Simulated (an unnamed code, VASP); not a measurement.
## TePb4Se3: VASP beside the unnamed code

Contents of INCAR:

```
PREC     = Accurate       # precision mode
ENCUT    = 520            # plane-wave cutoff, eV
EDIFF    = 1E-7           # SCF threshold, eV
ISMEAR   = 0              # smearing method
SIGMA    = 0.1            # smearing width, eV
LREAL    = False          # projectors in reciprocal space
LASPH    = True           # aspherical terms in the spheres
NELM     = 60             # most SCF steps
ALGO     = Normal         # electronic algorithm
ISIF     = 2              # what is computed and relaxed
LWAVE    = False          # write WAVECAR
LCHARG   = False          # write CHGCAR
GGA      = PE             # functional
NBANDS   = 50             # bands
```

Contents of KPOINTS:

```
regular mesh
0
Gamma
  4 4 2
```

POSCAR

```
TePb4Se3
1.0
    4.4143445800      0.0000000000      0.0000000000
    0.0000000000      4.4143445800      0.0000000000
    0.0000000000      0.0000000000     12.4856519600
Te Pb Se
1 4 3
Direct
    0.5000000000      0.5000000000      0.0000000000
    0.0000000000      0.0000000000      0.0000000000
    0.5000000000      0.5000000000      0.2500000000
    0.0000000000      0.0000000000      0.5000000000
    0.5000000000      0.5000000000      0.7500000000
    0.0000000000      0.0000000000      0.2500000000
    0.5000000000      0.5000000000      0.5000000000
    0.0000000000      0.0000000000      0.7500000000
```

Input for the unnamed code:

```yaml
crystal:
  lattice:
    - [4.41434458, 0.0, 0.0]
    - [0.0, 4.41434458, 0.0]
    - [0.0, 0.0, 12.48565196]
  atoms:
    - { symbol: Te, position: [0.5, 0.5, 0.0] }
    - { symbol: Pb, position: [0.0, 0.0, 0.0] }
    - { symbol: Pb, position: [0.5, 0.5, 0.25] }
    - { symbol: Pb, position: [0.0, 0.0, 0.5] }
    - { symbol: Pb, position: [0.5, 0.5, 0.75] }
    - { symbol: Se, position: [0.0, 0.0, 0.25] }
    - { symbol: Se, position: [0.5, 0.5, 0.5] }
    - { symbol: Se, position: [0.0, 0.0, 0.75] }
basis:
  ecutwfc: 420
kpoints:
  mp_grid: { grid: [4, 4, 2] }
hamiltonian:
  xc: pbe
scf:
  occupations: { method: gaussian, width: 0.1 }
  lower_state_search: "off"
output:
  forces: true
  stress: true
  eigenvalues: true
```

Alike in both runs: task single point; functional PBE; k mesh 4 × 4 × 2; occupations gaussian, width 0.1 eV; no spin polarisation.

|  | VASP | unnamed code |
| --- | --- | --- |
| version | VASP 6.6.1 | unnamed code |
| potentials or method | VASP PAW PBE potentials, release 64 (Te, Pb_d, Se) | scalar-relativistic, plane waves, PAW |
| plane-wave cutoff (eV) | 520 | 420 |
| valence electrons in the cell | 80 | 120 |

```csv
,VASP,unnamed code,unnamed code less VASP
gap on the k mesh at the Fermi level (eV),0.23,0.23,-0.004
least direct gap on the mesh (eV),0.23,0.23,-0.004
pressure (GPa),1.7,1.7,+0.02
rms of the force components (eV/Å),0.129,0.130,0.0000
```

Atom by atom the forces differ by 0.000 eV/Å (rms over components). VASP's potentials hold 80 valence electrons a cell and the unnamed code's 120, so a difference there can come from the potentials and not from the codes.

Neither program's run includes spin-orbit coupling.

How long it took:

- unnamed code: 41 s of wall time on 1 thread of an Intel Xeon at 2.5 GHz (Skylake/Cascade Lake), started by `dft run input.yaml --threads 1 --pin off --max-ram 2560MiB --backend cpu --events-out ev --progress --plain --runs-dir out`.

Each run was timed once on a shared host, so it is rough. A time includes anything else that the run computed. The unnamed code was a development build.
